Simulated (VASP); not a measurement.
Write the native input for VASP 6.6.1 that does the following.

- Task: single point
- Functional: PBEsol
- Potentials or basis: VASP PAW PBE potentials, release 64 (Sn_d)
- Cutoff: 500 eV
- k mesh: 9 × 9 × 9
- Occupations: fermi-dirac, width 0.05 eV
- Spin: no spin polarisation
- Dipole correction: no
- Further INCAR settings: ALGO = Normal; EDIFF = 1e-06; NBANDS = 21

The structure of Sn lies in POSCAR:

```
Sn
1.0
    0.0000000000      3.2333428000      3.2333428000
    3.2333428000      0.0000000000      3.2333428000
    3.2333428000      3.2333428000      0.0000000000
Sn
2
Direct
    0.0000000000      0.0000000000      0.0000000000
    0.2500000000      0.2500000000      0.2500000000
```

This isn't the form of Sn at room conditions, which is tetragonal (white tin).

One way to write it, as run:

INCAR

```
SYSTEM = Sn
PREC = Accurate ; ENCUT = 500
EDIFF = 1E-6 ; ISMEAR = -1
SIGMA = 0.05 ; LREAL = .FALSE.
LASPH = .TRUE. ; NELM = 120
ALGO = Normal ; ISIF = 2
LWAVE = .FALSE. ; LCHARG = .TRUE.
GGA = PS ; LELF = .TRUE.
LVHAR = .TRUE. ; NBANDS = 21
GGA_COMPAT = .FALSE.
```

KPOINTS

```
regular mesh
0
G
  9 9 9
  0 0 0
```

Potentials or basis: VASP PAW PBE potentials, release 64 (Sn_d).

Launch:

```console
$ cat potpaw_PBE.64/Sn_d/POTCAR > POTCAR
$ mpirun -np 1 vasp_std > vasp.out
```

Results of the run:

* Pressure: 1.5 GPa
* Band gap on the k mesh: zero (bands 14 and 15 overlap by 0.11 eV)

Caveat: the PAW data sets were made with another functional, which shifts forces and pressure a little; spin-orbit coupling is left out, which moves the levels of the heavy elements.

It took 32 s on 1 thread of Intel Xeon 8481C, on a shared host, peak memory 0.21 GiB.
